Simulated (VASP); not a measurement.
# PtSe2 in VASP: settings compared

The runs below take PtSe2 through single point, with PBE0, PBE.

Program: VASP 6.6.1. These are calculated values, not measurements. Logs are shortened: lines on timing, memory, paths and dates and some standing lists are left out, and cuts for length are marked.

### 1 The cell of the first run

The cell holds a slab with vacuum, 3 atoms: a = 3.703 Å, b = 3.703 Å, c = 30.062 Å, α = 90.00°, β = 90.00°, γ = 120.00°.

### 2 Single point, PBE0

POSCAR

```
PtSe2
1.0
    3.7027871645      0.0000000000      0.0000000000
   -1.8513935822      3.2067077492      0.0000000000
    0.0000000000      0.0000000000     30.0620632936
Pt Se
1 2
Direct
    0.0000000000      0.0000000000      0.2993806484
    0.3333333333      0.6666666667      0.3432359925
    0.6666666667      0.3333333333      0.2555253042
```

INCAR.step1

```
PREC = Accurate
ENCUT = 520
EDIFF = 1E-5
ISMEAR = 0
SIGMA = 0.01
LREAL = F
LASPH = T
NELM = 100
ALGO = Normal
ISIF = 2
LWAVE = T
LCHARG = F
LDIPOL = T
IDIPOL = 3
DIPOL = 0.5 0.5 0.299
GGA = PE
NBANDS = 18
```

INCAR.step2

```
PREC = Accurate
ENCUT = 520
EDIFF = 1E-6
ISMEAR = 0
SIGMA = 0.01
LREAL = F
LASPH = T
NELM = 100
ALGO = Normal
ISIF = 2
LWAVE = F
LCHARG = F
LDIPOL = T
IDIPOL = 3
DIPOL = 0.5 0.5 0.299
GGA = PE
LHFCALC = T
AEXX = 0.25
PRECFOCK = Normal
ISTART = 1
NBANDS = 18
```

KPOINTS

```
Automatic mesh
0
Gamma
  6 6 1
```

Potentials or basis: VASP PAW PBE potentials, release 64 (Pt, Se).

On the command line:

```sh
$ cat potpaw_PBE.64/Pt/POTCAR potpaw_PBE.64/Se/POTCAR > POTCAR
$ cp INCAR.step1 INCAR
$ mpirun -np 1 vasp_std > vasp.out
$ cp INCAR.step2 INCAR
$ mpirun -np 1 vasp_std > vasp.out
```

OUTCAR:

```text
PREC = Accurate
   ENCUT = 520
   EDIFF = 1E-6
   ISMEAR = 0
   LREAL = F
   LASPH = T
   NELM = 100
   ISIF = 2
   GGA = PE
   LHFCALC = T
   AEXX = 0.25
   PRECFOCK = Normal
   ISTART = 1

 ion  position               nearest neighbor table
   1  0.000  0.000  0.299-   2 2.51   2 2.51   2 2.51   3 2.51   3 2.51   3 2.51
   2  0.333  0.667  0.343-   1 2.51   1 2.51   1 2.51
   3  0.667  0.333  0.256-   1 2.51   1 2.51   1 2.51

  LATTYP: Found a hexagonal cell.
 ALAT       =     3.7027871645
 C/A-ratio  =     8.1187662045

  Lattice vectors:

 A1 = (   3.7027871645,   0.0000000000,   0.0000000000)
 A2 = (  -1.8513935822,   3.2067077492,   0.0000000000)
 A3 = (   0.0000000000,   0.0000000000,  30.0620632936)

Analysis of symmetry for initial positions (statically):
=====================================================================
 Subroutine PRICEL returns:
 Original cell was already a primitive cell.

 Routine SETGRP: Setting up the symmetry group for a
 hexagonal supercell.

 Subroutine GETGRP returns: Found 12 space group operations
 (whereof  6 operations were pure point group operations)
 out of a pool of 24 trial point group operations.

The static configuration has the point symmetry C_3v.
 The point group associated with its full space group is D_3d.

Analysis of symmetry for dynamics (positions and initial velocities):
=====================================================================
 Subroutine PRICEL returns:
 Original cell was already a primitive cell.

 Routine SETGRP: Setting up the symmetry group for a
 hexagonal supercell.

 Subroutine GETGRP returns: Found 12 space group operations
 (whereof  6 operations were pure point group operations)
 out of a pool of 24 trial point group operations.

The dynamic configuration has the point symmetry C_3v.
 The point group associated with its full space group is D_3d.

 Subroutine INISYM returns: Found 12 space group operations
 (whereof  6 operations are pure point group operations),
 and found     1 'primitive' translations

----------------------------------------------------------------------------------------

                                     Primitive cell

  volume of cell :     356.9496

  direct lattice vectors                    reciprocal lattice vectors
[... 81 lines left out ...]
   PSTRESS=    0.0 pullay stress
   NELECT =      22.0000    total number of electrons
   NUPDOWN=      -1.0000    fix difference up-down
   EMIN   =  10.00;   EMAX   =-10.00  energy-range for DOS
   EFERMI =   0.00;   METHOD = LEGACY
   ISMEAR =     0;   SIGMA  =   0.01  broadening in eV -4-tet -1-fermi 0-gaus
   EFERMI_NEDOS =   21; number of points for ismear=-14 and -15
   IALGO  =     38    algorithm
   IMIX   =      1    mixing-type and parameters
     AMIX     =   0.40;   BMIX     =  1.00
     AMIX_MAG =   1.60;   BMIX_MAG =  1.00
  volume/ion in A,a.u.               =     118.98       802.94
  Fermi-wavevector in a.u.,A,eV,Ry     =   0.646666  1.222022  5.689644  0.418177
  Thomas-Fermi vector in A             =   1.714723
   LORBIT       =      0    0 simple, 1 ext, 2 COOP (PROOUT), +10 PAW based schemes
   GGA     = PE    functional components
   LHFCALC =     T    Hartree Fock is set to
   PRECFOCK=normal    Normal, Fast or Accurate (Low or Medium for compatibility)
   ENCUT4O =  -1.0   cutoff for four orbital integrals eV
   NKREDX  =     1    reduce k-point grid by
   NKREDY  =     1    reduce k-point grid by
   NKREDZ  =     1    reduce k-point grid by
   AEXX    =    0.2500 exact exchange contribution
   HFSCREEN=    0.0000 screening length (either q_TF or 0.3 A-1)
   HFSCREENC=   0.0000 screening length for correlation (either q_TF or 0.3 A-1)
   ENCUTFOCK=  -1.0 apply spherical cutoff to Coloumb kernel
   IVDW    =     0    specifies the selected vdW correction
   LEPSILON=     F    determine dielectric tensor
   LRPA    =     F    only Hartree local field effects (RPA)
 non-spin polarized calculation
 Gauss-broadening in eV      SIGMA  =   0.01
  energy-cutoff  :      520.00
  volume of cell :      356.95
 maximum number of plane-waves:      9674
 NGX is ok and might be reduce to    28
  NGX = 24; NGY = 24; NGZ =180

 number of electron      22.0000000 magnetization

 dipolmoment           0.000000      0.000000      0.000041 electrons x Angstroem

 Free energy of the ion-electron system (eV)
  ---------------------------------------------------
  ext. energy  EPLUGINS =         0.00000000
  ---------------------------------------------------
  free energy    TOTEN  =       -18.84868830 eV

  energy without entropy =      -18.84868830  energy(sigma->0) =      -18.84868830

 E-fermi :  -4.5338     XC(G=0):  -1.7305

 val. band max:       -4.5850483396   @ k =   0.0000   0.0000   0.0000
 cond. band min:      -1.7192097633   @ k =   0.1667   0.0000   0.0000
 fundamental gap:      2.8658385763
 Fermi energy:        -4.5337604592

 k-point     1 :       0.0000    0.0000    0.0000
  band No.  band energies     occupation
      1     -20.1601      2.00000
      2     -18.1475      2.00000
      3     -10.6400      2.00000
      4     -10.4424      2.00000
      5     -10.4424      2.00000
      6      -8.3843      2.00000
[... 124 lines left out ...]
      5     -10.3050      2.00000
      6      -8.6833      2.00000
[... 10 lines left out ...]
     17       5.6629      0.00000
     18       6.0476      0.00000

------------------------ aborting loop because EDIFF is reached ----------------------------------------

 vacuum level on the upper side and lower side of the slab       (xc-potential included)        -0.008        -0.008

  FORCE on cell =-STRESS in cart. coord.  units (eV):
  Direction    XX          YY          ZZ          XY          YZ          ZX
  --------------------------------------------------------------------------------------
  -------------------------------------------------------------------------------------
  Total       -0.8688248     -0.8688248     -0.7840001     -0.0000000      0.0000000     -0.0000000
  in kB       -3.8997420     -3.8997420     -3.5190043     -0.0000000      0.0000000     -0.0000000
  external PRESSURE =      -3.7728294 kB  Pullay stress =       0.0000000 kB

 VOLUME and BASIS-vectors are now :
 -----------------------------------------------------------------------------
  energy-cutoff  :      520.00
  volume of cell :      356.95
      direct lattice vectors                 reciprocal lattice vectors
     3.702787165  0.000000000  0.000000000     0.270066832  0.155923158  0.000000000
    -1.851393582  3.206707749  0.000000000     0.000000000  0.311846317  0.000000000
     0.000000000  0.000000000 30.062063294     0.000000000  0.000000000  0.033264516

 POSITION                                       TOTAL-FORCE (eV/Angst)
 -----------------------------------------------------------------------------------
      0.00000      0.00000      9.00000         0.000000      0.000000      0.000000
     -0.00000      2.13781     10.31838        -0.000000      0.000000     -0.281813
      1.85139      1.06890      7.68162         0.000000     -0.000000      0.281813
 -----------------------------------------------------------------------------------
    total drift:                               -0.000000     -0.000000      0.000590

  FREE ENERGIE OF THE ION-ELECTRON SYSTEM (eV)
  ---------------------------------------------------
  free  energy   TOTEN  =       -18.8486883016 eV

  energy  without entropy=      -18.8486883016  energy(sigma->0) =      -18.84868830

 vacuum level on the upper side and lower side of the slab         1.885         1.884
```

OUTCAR.step1:

```text
PREC = Accurate
   ENCUT = 520
   EDIFF = 1E-5
   ISMEAR = 0
   LREAL = F
   LASPH = T
   NELM = 100
   ISIF = 2
[... 360 lines left out ...]
     -0.00000      2.13781     10.31838         0.000000      0.000000      0.163045
      1.85139      1.06890      7.68162        -0.000000      0.000000     -0.163045
 -----------------------------------------------------------------------------------
    total drift:                               -0.000000      0.000000     -0.000852

  FREE ENERGIE OF THE ION-ELECTRON SYSTEM (eV)
  ---------------------------------------------------
  free  energy   TOTEN  =       -14.2823592610 eV

  energy  without entropy=      -14.2823592610  energy(sigma->0) =      -14.28235926

 vacuum level on the upper side and lower side of the slab         1.598         1.577
```

OSZICAR.step1:

```text
N       E                     dE             d eps       ncg     rms          rms(c)
DAV:   1     0.168261638739E+03    0.16826E+03   -0.68512E+03   252   0.858E+02
DAV:   2     0.395497864810E+01   -0.16431E+03   -0.15526E+03   410   0.152E+02
DAV:   3    -0.147870306582E+02   -0.18742E+02   -0.18529E+02   324   0.639E+01
DAV:   4    -0.151305847228E+02   -0.34355E+00   -0.34308E+00   338   0.100E+01
DAV:   5    -0.151360516484E+02   -0.54669E-02   -0.54662E-02   348   0.121E+00    0.125E+01
DAV:   6    -0.144836846955E+02    0.65237E+00   -0.47021E+00   278   0.185E+01    0.687E+00
DAV:   7    -0.143425807177E+02    0.14110E+00   -0.13964E+00   298   0.108E+01    0.316E+00
DAV:   8    -0.142848699543E+02    0.57711E-01   -0.11012E-01   314   0.320E+00    0.683E-01
DAV:   9    -0.142820920746E+02    0.27779E-02   -0.27878E-02   332   0.126E+00    0.204E-01
DAV:  10    -0.142821983328E+02   -0.10626E-03   -0.12210E-03   330   0.227E-01    0.197E-01
DAV:  11    -0.142823750519E+02   -0.17672E-03   -0.17053E-04   306   0.109E-01    0.188E-01
DAV:  12    -0.142829103700E+02   -0.53532E-03   -0.20063E-03   304   0.261E-01    0.349E-01
DAV:  13    -0.142824577934E+02    0.45258E-03   -0.49089E-04   290   0.113E-01    0.175E-01
DAV:  14    -0.142823614899E+02    0.96303E-04   -0.12978E-04   326   0.557E-02    0.950E-02
DAV:  15    -0.142823592610E+02    0.22289E-05   -0.87849E-06   216   0.217E-02
   1 F= -.14282359E+02 E0= -.14282359E+02  d E =-.106726E-14
```

It took 12 min on 1 thread of Intel Xeon 6975P-C (Granite Rapids), shared host; peak memory 0.54 GiB.

Results:

| Quantity | Value |
| --- | --- |
| Free energy | -18.8487 eV |
| Largest force | 0.282 eV/Å |
| Band gap on the k mesh | 2.87 eV (least direct gap 3.04 eV) |

Forces on the atoms (eV/Å):
```
Pt   0.000  0.000  0.000
Se   0.000  0.000 -0.282
Se   0.000  0.000  0.282
```

Levels at points of the mesh, in eV from the valence-band top:
```
           k point  band 7  band 8  band 9  band 10  band 11  band 12  band 13  band 14  band 15  band 16
(0.00, 0.00, 0.00)   -3.80   -1.87   -0.72     0.00     0.00     4.32     4.32     5.92     6.39     6.56
(0.50, 0.00, 0.00)   -3.29   -3.12   -2.63    -2.07    -1.68     3.81     4.10     6.25     7.72     9.03
```

Caveat: the PAW data sets were made with another functional, which shifts forces and pressure a little; spin-orbit coupling is left out, which moves the levels of the heavy elements.

### 3 Single point, PBE, non-collinear spin, zero start, spin-orbit coupling

INCAR

```
  PREC = Accurate
  ENCUT = 520
  EDIFF = 1E-6
  ISMEAR = 0
  SIGMA = 0.01
  LREAL = F
  LASPH = T
  NELM = 150
  ALGO = Normal
  ISIF = 2
  LWAVE = F
  LCHARG = T
  MAGMOM = 0 0 0 0 0 0 0 0 0
  LORBIT = 11
  LSORBIT = T
  GGA_COMPAT = F
  LORBMOM = T
  LMAXMIX = 4
  LDIPOL = T
  IDIPOL = 3
  DIPOL = 0.5 0.5 0.299
  GGA = PE
  LVHAR = T
  LVACPOTAV = T
  NBANDS = 35
```

KPOINTS

```
Automatic mesh
0
Gamma
  12 12 1
```

POSCAR is that of step 2.

Potentials or basis: VASP PAW PBE potentials, release 64 (Pt, Se).

On the command line:

```sh
$ cat potpaw_PBE.64/Pt/POTCAR potpaw_PBE.64/Se/POTCAR > POTCAR
$ mpirun -np 1 vasp_ncl > vasp.out
```

Run time: 23 min. Hardware: 1 thread of Oxide Virtual Turin-like, shared host; peak memory 1.2 GiB.

The run converged. Its results:

```yaml
Free_energy: -14.6834 eV
Largest_force: 0.206 eV/Å
Net_moment: 0.00 μB per cell
Valence_electrons_inside_the_program's_atomic_spheres: Pt 9.38; Se 3.79
```

Forces on the atoms (eV/Å):
```
Pt   0.000  0.000  0.000
Se   0.000  0.000  0.206
Se   0.000  0.000 -0.206
```

Moments on the atoms (μB; x, y, z):
```
Pt  0.00 0.00 0.00
Se  0.00 0.00 0.00
Se  0.00 0.00 0.00
```
